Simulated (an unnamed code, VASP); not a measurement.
Re: VASP beside the unnamed code

File INCAR:

```
PREC = Accurate
ENCUT = 520
EDIFF = 1E-6
ISMEAR = 0
SIGMA = 0.1
LREAL = F
LASPH = T
NELM = 100
ALGO = Normal
ISIF = 2
LWAVE = F
LCHARG = F
GGA = PS
NBANDS = 18
```

The input KPOINTS:

```
Automatic mesh
0
Gamma
  18 18 18
```

Contents of POSCAR:

```
Re
1.0
    1.3550268370      0.7823251091      6.7596993943
   -1.3550268370      0.7823251091      6.7596993943
    0.0000000000     -1.5646502182      6.7596993943
Re
3
Direct
    0.0000000000      0.0000000000      0.0000000000
    0.2258305945      0.2258305945      0.2258305945
    0.7741694055      0.7741694055      0.7741694055
```

Input for the unnamed code:

```yaml
crystal:
  lattice:
    - [1.355026837, 0.7823251091, 6.7596993943]
    - [-1.355026837, 0.7823251091, 6.7596993943]
    - [0.0, -1.5646502182, 6.7596993943]
  atoms:
    - { symbol: Re, position: [0.0, 0.0, 0.0] }
    - { symbol: Re, position: [0.2258305945, 0.2258305945, 0.2258305945] }
    - { symbol: Re, position: [0.7741694055, 0.7741694055, 0.7741694055] }
basis:
  ecutwfc: 420
kpoints:
  mp_grid: { grid: [18, 18, 18] }
hamiltonian:
  xc: pbesol
scf:
  occupations: { method: gaussian, width: 0.1 }
output:
  forces: true
  stress: true
  eigenvalues: true
  populations: true
```

Alike in both runs: task single point; functional PBEsol; k mesh 18 × 18 × 18; occupations gaussian, width 0.1 eV; no spin polarisation.

|  | VASP | unnamed code |
| --- | --- | --- |
| version | VASP 6.6.1 | unnamed code |
| potentials or method | VASP PAW PBE potentials, release 64 (Re) | scalar-relativistic, plane waves, PAW |
| plane-wave cutoff (eV) | 520 | 420 |
| valence electrons in the cell | 21 | 45 |

|  | VASP | unnamed code | unnamed code less VASP |
| --- | --- | --- | --- |
| gap on the k mesh at the Fermi level (eV) | none | none | - |
| pressure (GPa) | 9.3 | 9.1 | -0.16 |
| traceless stress, the component that is largest in VASP (GPa) | -9.67 | -9.67 | 0.000 |
| rms of the force components (eV/Å) | 0.689 | 0.695 | +0.0057 |

VASP's potentials were made for PBE, not for PBEsol. Atom by atom the forces differ by 0.006 eV/Å (rms over components). A gap of «none» marks a metal or a gap that the smearing closes. With one functional, cell and mesh, what is left measures potentials, basis and numerics. VASP's potentials hold 21 valence electrons a cell and the unnamed code's 45, so a difference there can come from the potentials and not from the codes.

Neither program's run includes spin-orbit coupling.

Time and hardware:

|  | VASP | unnamed code |
| --- | --- | --- |
| wall time | not given | 92 s |
| run on | 1 core | 1 thread |
| processor | Intel Xeon Platinum 8375C (Ice Lake) | not recorded |
| launch command | `mpirun -np 1 vasp_std > vasp.out` | `dft run input.yaml --threads 1 --pin off --max-ram 1331MiB --backend cpu --events-out ev --progress --plain --runs-dir out` |

Each time is that of a single run on a shared host, so it is rough. A time includes anything else that the run computed. The unnamed code was a development build.
